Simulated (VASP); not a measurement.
# TiGeRu4 (Pmma) in VASP: notebook

The runs below take TiGeRu4 through relaxation of cell and atoms, single point, with PBE.

Everything below comes from runs of VASP 6.6.1. Logs are shortened: lines on timing, memory, paths and dates and some standing lists are left out, and cuts for length are marked.

## Step 1: The cell of the first run

Symmetry: Pmma, No. 51, orthorhombic system. Conventional cell: a = 6.126 Å, b = 2.951 Å, c = 9.466 Å, α = 90.00°, β = 90.00°, γ = 90.00°. Ti (site symmetry mm2) has 9 Ru at 2.59 to 2.87 Å and 4 Ti at 2.95 to 3.12 Å within 3.4 Å. Within 3.3 Å of Ge (site symmetry 2/m) lie 10 Ru at 2.53 to 3.24 Å and 4 Ge at 2.95 to 3.06 Å. Within 3.6 Å of Ru (site symmetry m) lie 4 Ti at 2.59 to 2.67 Å and 9 Ru at 2.62 to 3.50 Å and 1 Ge at 3.24 Å. Ru (site symmetry mm2) has 4 Ge at 2.64 Å and 9 Ru at 2.83 to 3.07 Å and 1 Ti at 2.87 Å within 3.5 Å. Ru (site symmetry mm2) has 4 Ge at 2.53 Å and 9 Ru at 2.71 to 3.07 Å within 3.3 Å.

## Step 2: Relaxation of cell and atoms, PBE

INCAR

```
PREC     = Accurate       # precision mode
ENCUT    = 600            # plane-wave cutoff, eV
EDIFF    = 1E-6           # SCF threshold, eV
ISMEAR   = 0              # smearing method
SIGMA    = 0.1            # smearing width, eV
LREAL    = False          # projectors in reciprocal space
LASPH    = True           # aspherical terms in the spheres
NELM     = 80             # most SCF steps
ALGO     = Fast           # electronic algorithm
ISIF     = 3              # what is computed and relaxed
LWAVE    = False          # write WAVECAR
LCHARG   = False          # write CHGCAR
GGA      = PE             # functional
IBRION   = 2              # ionic algorithm
NSW      = 100            # ionic steps
EDIFFG   = -0.01          # ionic threshold
KPAR     = 4
```

KPOINTS

```
Automatic mesh
0
Gamma
  6 10 4
```

POSCAR

```
TiGeRu4
1.0
    6.1264275216      0.0000000000      0.0000000000
    0.0000000000      2.9508882765      0.0000000000
    0.0000000000      0.0000000000      9.4663894713
Ti Ge Ru
2 2 8
Direct
    0.2500000000      0.5000000000      0.4687289355
    0.7500000000      0.5000000000      0.5312710645
    0.5000000000      0.0000000000      0.0000000000
    0.0000000000      0.0000000000      0.0000000000
    0.4640293427      0.0000000000      0.6586264730
    0.0359706573      0.0000000000      0.6586264730
    0.7500000000      0.5000000000      0.8349373971
    0.2500000000      0.5000000000      0.8547863890
    0.5359706573      0.0000000000      0.3413735270
    0.9640293427      0.0000000000      0.3413735270
    0.7500000000      0.5000000000      0.1452136110
    0.2500000000      0.5000000000      0.1650626029
```

Potentials or basis: VASP PAW PBE potentials, release 64 (Ti_sv, Ge_d, Ru_pv).

Launch:

```console
$ cat potpaw_PBE.64/Ti_sv/POTCAR potpaw_PBE.64/Ge_d/POTCAR potpaw_PBE.64/Ru_pv/POTCAR > POTCAR
$ mpirun -np 4 vasp_std > vasp.out
```

OUTCAR:

```text
PREC = Accurate
   ENCUT = 600
   EDIFF = 1E-6
   ISMEAR = 0
   LREAL = False
   LASPH = True
   NELM = 80
   ISIF = 3
   GGA = PE
   IBRION = 2
   NSW = 100
   EDIFFG = -0.01

 ion  position               nearest neighbor table
   1  0.250  0.500  0.469-   9 2.59  10 2.59   9 2.59  10 2.59   5 2.67   6 2.67   5 2.67   6 2.67
                            12 2.87
   2  0.750  0.500  0.531-   5 2.59   6 2.59   5 2.59   6 2.59   9 2.67  10 2.67   9 2.67  10 2.67
                             7 2.87
   3  0.500  0.000  0.000-   8 2.53  11 2.53   8 2.53  11 2.53   7 2.64   7 2.64  12 2.64  12 2.64

   4  0.000  0.000  0.000-   8 2.53  11 2.53   8 2.53  11 2.53   7 2.64   7 2.64  12 2.64  12 2.64

   5  0.464  0.000  0.659-   2 2.59   2 2.59   6 2.62   1 2.67   1 2.67   8 2.71   8 2.71   7 2.83
                             7 2.83   9 3.04
   6  0.036  0.000  0.659-   2 2.59   2 2.59   5 2.62   1 2.67   1 2.67   8 2.71   8 2.71   7 2.83
                             7 2.83  10 3.04
   7  0.750  0.500  0.835-   3 2.64   4 2.64   3 2.64   4 2.64   5 2.83   6 2.83   5 2.83   6 2.83
                             2 2.87  11 2.94   8 3.07   8 3.07
   8  0.250  0.500  0.855-   3 2.53   4 2.53   3 2.53   4 2.53   5 2.71   6 2.71   5 2.71   6 2.71
                            12 2.94   7 3.07   7 3.07
   9  0.536  0.000  0.341-   1 2.59   1 2.59  10 2.62   2 2.67   2 2.67  11 2.71  11 2.71  12 2.83
                            12 2.83   5 3.04
  10  0.964  0.000  0.341-   1 2.59   1 2.59   9 2.62   2 2.67   2 2.67  11 2.71  11 2.71  12 2.83
                            12 2.83   6 3.04
  11  0.750  0.500  0.145-   3 2.53   4 2.53   3 2.53   4 2.53   9 2.71  10 2.71   9 2.71  10 2.71
                             7 2.94  12 3.07  12 3.07
  12  0.250  0.500  0.165-   3 2.64   4 2.64   3 2.64   4 2.64   9 2.83  10 2.83   9 2.83  10 2.83
                             1 2.87   8 2.94  11 3.07  11 3.07

  LATTYP: Found a simple orthorhombic cell.
 ALAT       =     2.9508882765
 B/A-ratio  =     2.0761299472
 C/A-ratio  =     3.2079796266

  Lattice vectors:

 A1 = (   0.0000000000,  -2.9508882765,   0.0000000000)
 A2 = (   6.1264275216,   0.0000000000,   0.0000000000)
 A3 = (   0.0000000000,   0.0000000000,   9.4663894713)

Analysis of symmetry for initial positions (statically):
=====================================================================
 Subroutine PRICEL returns:
 Original cell was already a primitive cell.

 Routine SETGRP: Setting up the symmetry group for a
 simple orthorhombic supercell.

 Subroutine GETGRP returns: Found  8 space group operations
 (whereof  4 operations were pure point group operations)
 out of a pool of  8 trial point group operations.

The static configuration has the point symmetry C_2h.
 The point group associated with its full space group is D_2h.

Analysis of symmetry for dynamics (positions and initial velocities):
=====================================================================
 Subroutine PRICEL returns:
 Original cell was already a primitive cell.

 Routine SETGRP: Setting up the symmetry group for a
 simple orthorhombic supercell.

 Subroutine GETGRP returns: Found  8 space group operations
 (whereof  4 operations were pure point group operations)
 out of a pool of  8 trial point group operations.

The dynamic configuration has the point symmetry C_2h.
 The point group associated with its full space group is D_2h.

 Subroutine INISYM returns: Found  8 space group operations
 (whereof  4 operations are pure point group operations),
 and found     1 'primitive' translations

----------------------------------------------------------------------------------------

                                     Primitive cell

  volume of cell :     171.1372

  direct lattice vectors                    reciprocal lattice vectors
     6.126427522  0.000000000  0.000000000     0.163227264  0.000000000  0.000000000
     0.000000000  2.950888277  0.000000000     0.000000000  0.338881010  0.000000000
     0.000000000  0.000000000  9.466389471     0.000000000  0.000000000  0.105636896

  length of vectors
     6.126427522  2.950888277  9.466389471     0.163227264  0.338881010  0.105636896

  position of ions in fractional coordinates (direct lattice)
     0.250000000  0.500000000  0.468728936
     0.750000000  0.500000000  0.531271064
[... 51 lines left out ...]

 Following reciprocal coordinates:
            Coordinates               Weight
  0.000000  0.000000  0.000000      1.000000
  0.166667  0.000000  0.000000      2.000000
  0.333333  0.000000  0.000000      2.000000
  0.500000  0.000000  0.000000      1.000000
  0.000000  0.100000  0.000000      2.000000
  0.166667  0.100000  0.000000      4.000000
[... 16 lines left out ...]
  0.333333  0.500000  0.000000      2.000000
  0.500000  0.500000  0.000000      1.000000
 [... further k-points ...]
   k-points           NKPTS =     72   k-points in BZ     NKDIM =     72   number of bands    NBANDS=     98
   number of dos      NEDOS =    301   number of ions     NIONS =     12
   total plane-waves  NPLWV =  96000
   dimension x,y,z NGX =    50 NGY =   24 NGZ =   80
   dimension x,y,z NGXF=   100 NGYF=   48 NGZF=  160
   ions per type =               2   2   8
   NGX,Y,Z   is equivalent  to a cutoff of  13.57, 13.52, 14.05 a.u.
   NGXF,Y,Z  is equivalent  to a cutoff of  27.14, 27.04, 28.10 a.u.
 SYSTEM =  unknown system
   PREC   = accura    normal or accurate (medium, high low for compatibility)
   ISTART =      0    job   : 0-new  1-cont  2-samecut
   ICHARG =      2    charge: 1-file 2-atom 10-const
   ISPIN  =      1    spin polarized calculation?
   LNONCOLLINEAR =      F non collinear calculations
   LSORBIT =      F    spin-orbit coupling
   LASPH  =      T    aspherical Exc in radial PAW
   ENCUT  =  600.0 eV  44.10 Ry    6.64 a.u.  12.24  5.89 18.91*2*pi/ulx,y,z
   NELM   =     80;   NELMIN=  2; NELMDL= -5     # of ELM steps
   EDIFF  = 0.1E-05   stopping-criterion for ELM
   LREAL  =      F    real-space projection
   EDIFFG = -.1E-01   stopping-criterion for IOM
   NSW    =    100    number of steps for IOM
   IBRION =      2    ionic relax: 0-MD 1-quasi-New 2-CG
   NFREE  =      1    steps in history (QN), initial steepest desc. (CG)
   ISIF   =      3    stress and relaxation
   ISYM   =      2    0-nonsym 1-usesym 2-fastsym
   POTIM  = 0.5000    time-step for ionic-motion
   TEBEG  =    0.0;   TEEND  =   0.0 temperature during run
   PSTRESS=    0.0 pullay stress
   NELECT =     164.0000    total number of electrons
   NUPDOWN=      -1.0000    fix difference up-down
   EMIN   =  10.00;   EMAX   =-10.00  energy-range for DOS
   EFERMI =   0.00;   METHOD = LEGACY
   ISMEAR =     0;   SIGMA  =   0.10  broadening in eV -4-tet -1-fermi 0-gaus
   EFERMI_NEDOS =   21; number of points for ismear=-14 and -15
   IALGO  =     68    algorithm
   IMIX   =      4    mixing-type and parameters
     AMIX     =   0.40;   BMIX     =  1.00
     AMIX_MAG =   1.60;   BMIX_MAG =  1.00
  volume/ion in A,a.u.               =      14.26        96.24
  Fermi-wavevector in a.u.,A,eV,Ry     =   1.614016  3.050049 35.443847  2.605049
  Thomas-Fermi vector in A             =   2.708993
   LORBIT       =      0    0 simple, 1 ext, 2 COOP (PROOUT), +10 PAW based schemes
   GGA     = PE    functional components
   LHFCALC =     F    Hartree Fock is set to
   AEXX    =    0.0000 exact exchange contribution
   IVDW    =     0    specifies the selected vdW correction
   LEPSILON=     F    determine dielectric tensor
   LRPA    =     F    only Hartree local field effects (RPA)
 conjugate gradient relaxation of ions
 non-spin polarized calculation
 RMM-DIIS sequential band-by-band and
 Gauss-broadening in eV      SIGMA  =   0.10
  energy-cutoff  :      600.00
  volume of cell :      171.14
 maximum number of plane-waves:      5760
 NGX is ok and might be reduce to    50

--------------------------------------- Ionic step        1  -------------------------------------------

 number of electron     164.0000014 magnetization

 Free energy of the ion-electron system (eV)
  ---------------------------------------------------
  ext. energy  EPLUGINS =         0.00000000
  ---------------------------------------------------
  free energy    TOTEN  =      -100.07835237 eV

  energy without entropy =     -100.00799758  energy(sigma->0) =     -100.04317497

------------------------ aborting loop because EDIFF is reached ----------------------------------------

  FORCE on cell =-STRESS in cart. coord.  units (eV):
  Direction    XX          YY          ZZ          XY          YZ          ZX
  --------------------------------------------------------------------------------------
  -------------------------------------------------------------------------------------
  Total       -0.0943498      0.1549348      0.0126403      0.0000000      0.0000000      0.0000000
  in kB       -0.8832976      1.4504908      0.1183380      0.0000000      0.0000000      0.0000000
  external PRESSURE =       0.2285104 kB  Pullay stress =       0.0000000 kB
[... 119 lines left out ...]
  FREE ENERGIE OF THE ION-ELECTRON SYSTEM (eV)
  ---------------------------------------------------
  free  energy   TOTEN  =      -100.0787202601 eV

  energy  without entropy=     -100.0084837079  energy(sigma->0) =     -100.04360198

[... ionic steps 4 to 7 ...]

--------------------------------------- Ionic step        8  -------------------------------------------

 number of electron     164.0000011 magnetization

------------------------ aborting loop because EDIFF is reached ----------------------------------------
[... 87 lines left out ...]
--------------------------------------- Ionic step       10  -------------------------------------------

 number of electron     164.0000010 magnetization

 Free energy of the ion-electron system (eV)
  ---------------------------------------------------
  ext. energy  EPLUGINS =         0.00000000
  ---------------------------------------------------
  free energy    TOTEN  =      -100.07889172 eV

  energy without entropy =     -100.00863738  energy(sigma->0) =     -100.04376455

 E-fermi :  11.3417     XC(G=0): -13.3959

 val. band max:       11.3399705051   @ k =   0.3333   0.3000   0.2500
 cond. band min:      11.3421165001   @ k =   0.1667   0.1000   0.2500
 fundamental gap:      0.0021459950
 Fermi energy:        11.3417280792

 k-point     1 :       0.0000    0.0000    0.0000
  band No.  band energies     occupation
      1     -45.4180      2.00000
      2     -45.4008      2.00000
      3     -31.6310      2.00000
      4     -31.6300      2.00000
      5     -31.5336      2.00000
      6     -31.5050      2.00000
[... 2317 lines left out ...]
     93      13.5853      0.00000
     94      13.5853      0.00000

 [... further k-points ...]

 [bands above 94 left out]

------------------------ aborting loop because EDIFF is reached ----------------------------------------

  FORCE on cell =-STRESS in cart. coord.  units (eV):
  Direction    XX          YY          ZZ          XY          YZ          ZX
  --------------------------------------------------------------------------------------
  -------------------------------------------------------------------------------------
  Total       -0.0834571     -0.0327720     -0.0758162      0.0000000      0.0000000      0.0000000
  in kB       -0.7809389     -0.3066597     -0.7094399      0.0000000      0.0000000      0.0000000
  external PRESSURE =      -0.5990128 kB  Pullay stress =       0.0000000 kB
[... 27 lines left out ...]
  FREE ENERGIE OF THE ION-ELECTRON SYSTEM (eV)
  ---------------------------------------------------
  free  energy   TOTEN  =      -100.0788917153 eV

  energy  without entropy=     -100.0086373763  energy(sigma->0) =     -100.04376455

 reached required accuracy - stopping structural energy minimisation
```

Run time: 52 min. Hardware: 4 MPI ranks of AMD EPYC 7R13 (Zen 3), shared host; peak memory 1.1 GiB.

What came out:

```
Free energy                           : -100.0789 eV
Relaxed volume                        : 14.27 Å³/atom
Relaxed cell                          : a = 6.126 Å, b = 2.953 Å, c = 9.465 Å, α = 90.00°, β = 90.00°, γ = 90.00°
Space group after relaxing (to 0.1 Å) : Pmma (No. 51)
Energy gained by relaxing             : 0.0 meV/atom
Ionic steps                           : 10
Pressure after relaxing               : -0.1 GPa
Largest force after relaxing          : 0.010 eV/Å
Band gap on the k mesh                : zero (bands 82 and 83 overlap by 0.83 eV)
```

Forces in eV/Å, atoms in the order of the input:
```
Ti   0.000  0.000 -0.004
Ti   0.000  0.000  0.004
Ge   0.000  0.000  0.000
Ge   0.000  0.000  0.000
Ru  -0.001  0.000  0.005
Ru   0.001  0.000  0.005
Ru   0.000  0.000  0.003
Ru   0.000  0.000 -0.010
Ru   0.001  0.000 -0.005
Ru  -0.001  0.000 -0.005
Ru   0.000  0.000  0.010
Ru   0.000  0.000 -0.003
```

The path:
```csv
step,energy change (eV),largest force (eV/Å),pressure (GPa),volume (Å³)
1,0.0000,0.0387,0.02,171.14
2,-0.0003,0.0184,-0.02,171.19
3,-0.0004,0.0181,-0.03,171.20
4,-0.0004,0.0194,-0.02,171.20
5,-0.0004,0.0212,-0.05,171.21
6,-0.0004,0.0187,-0.06,171.20
7,-0.0004,0.0217,0.12,171.09
8,-0.0004,0.0225,0.08,171.12
9,-0.0005,0.0143,0.01,171.18
10,-0.0005,0.0100,-0.06,171.22
```

Final structure:
```xyz
12
Lattice="6.1259 0.0000 0.0000 0.0000 2.9529 0.0000 0.0000 0.0000 9.4654" Properties=species:S:1:pos:R:3 pbc="T T T"
Ti    1.5315    1.4765    4.4337
Ti    4.5944    1.4765    5.0317
Ge    3.0629    0.0000    0.0000
Ge    0.0000    0.0000    0.0000
Ru    2.8412    0.0000    6.2309
Ru    0.2218    2.9529    6.2309
Ru    4.5944    1.4765    7.9077
Ru    1.5315    1.4765    8.0889
Ru    3.2847    0.0000    3.2345
Ru    5.9041    0.0000    3.2345
Ru    4.5944    1.4765    1.3765
Ru    1.5315    1.4765    1.5577
```

Levels at points of the mesh, in eV from the Fermi level:
| k point | band 80 | band 81 | band 82 | band 83 | band 84 | band 85 |
| --- | --- | --- | --- | --- | --- | --- |
| (0.00, 0.00, 0.00) | -0.44 | -0.40 | -0.11 | -0.03 | -0.02 | 0.12 |
| (0.50, 0.00, 0.00) | -0.66 | -0.36 | -0.36 | -0.20 | -0.20 | -0.04 |
| (0.00, 0.50, 0.00) | 0.24 | 0.37 | 0.58 | 0.71 | 0.71 | 0.83 |
| (0.50, 0.50, 0.00) | -0.27 | 0.20 | 0.20 | 0.90 | 0.90 | 1.38 |
| (0.00, 0.00, 0.50) | -0.44 | -0.26 | -0.06 | 0.01 | 0.10 | 0.20 |
| (0.50, 0.00, 0.50) | -0.88 | -0.21 | -0.21 | 0.14 | 0.14 | 0.15 |
| (0.00, 0.50, 0.50) | 0.08 | 0.49 | 0.59 | 0.70 | 0.84 | 0.86 |
| (0.50, 0.50, 0.50) | -0.15 | 0.48 | 0.48 | 0.64 | 0.64 | 1.31 |

## Step 3: Single point, PBE

INCAR

```
SYSTEM = TiGeRu4
ALGO     = Normal         ! electronic algorithm
EDIFF    = 1E-6           ! SCF threshold, eV
ENCUT    = 500            ! plane-wave cutoff, eV
GGA      = PE             ! functional
GGA_COMPAT= .False.      
ISIF     = 2              ! what is computed and relaxed
ISMEAR   = 0              ! smearing method
LASPH    = .True.         ! aspherical terms in the spheres
LCHARG   = .False.        ! write CHGCAR
LREAL    = .False.        ! projectors in reciprocal space
LWAVE    = .False.        ! write WAVECAR
NBANDS   = 94             ! bands
NELM     = 120            ! most SCF steps
PREC     = Accurate       ! precision mode
SIGMA    = 0.1            ! smearing width, eV
```

KPOINTS

```
k-points
0
Gamma
  4 6 2
  0 0 0
```

POSCAR is that of step 2.

Potentials or basis: VASP PAW PBE potentials, release 64 (Ti_sv, Ge_d, Ru_pv).

Launch:

```console
$ cat potpaw_PBE.64/Ti_sv/POTCAR potpaw_PBE.64/Ge_d/POTCAR potpaw_PBE.64/Ru_pv/POTCAR > POTCAR
$ mpirun -np 1 vasp_std > vasp.out
```

It took 9.2 min on 1 thread of Oxide Virtual Turin-like, shared host; peak memory 0.41 GiB.

Results (log left out):

```yaml
Free_energy: -100.0969 eV
Pressure: 0.0 GPa
Largest_force: 0.034 eV/Å
Band_gap_on_the_k_mesh: zero (bands 82 and 83 overlap by 0.80 eV)
```

Forces on the atoms (eV/Å):
```
Ti   0.000  0.000  0.003
Ti   0.000  0.000 -0.003
Ge   0.000  0.000  0.000
Ge   0.000  0.000  0.000
Ru  -0.004  0.000  0.005
Ru   0.004  0.000  0.005
Ru   0.000  0.000 -0.021
Ru   0.000  0.000 -0.034
Ru   0.004  0.000 -0.005
Ru  -0.004  0.000 -0.005
Ru   0.000  0.000  0.034
Ru   0.000  0.000  0.021
```

Levels at points of the mesh, in eV from the Fermi level:
```
           k point  band 78  band 79  band 80  band 81  band 82  band 83  band 84  band 85  band 86  band 87
(0.00, 0.00, 0.00)    -0.72    -0.69    -0.44    -0.37    -0.10    -0.02     0.00     0.15     0.19     0.44
(0.50, 0.00, 0.00)    -0.96    -0.64    -0.64    -0.33    -0.33    -0.18    -0.18    -0.03    -0.03     0.64
(0.00, 0.50, 0.00)    -0.06     0.07     0.25     0.39     0.58     0.72     0.73     0.85     0.99     1.03
(0.50, 0.50, 0.00)    -0.96    -0.26    -0.26     0.22     0.22     0.90     0.90     1.40     1.40     1.42
(0.00, 0.00, 0.50)    -0.61    -0.54    -0.42    -0.26    -0.06     0.03     0.12     0.22     0.37     0.38
(0.50, 0.00, 0.50)    -1.10    -0.86    -0.86    -0.18    -0.18     0.16     0.16     0.16     0.16     0.33
(0.00, 0.50, 0.50)     0.00     0.06     0.09     0.51     0.60     0.72     0.87     0.87     0.87     1.06
(0.50, 0.50, 0.50)    -1.05    -0.14    -0.14     0.51     0.51     0.64     0.64     1.33     1.33     1.54
```
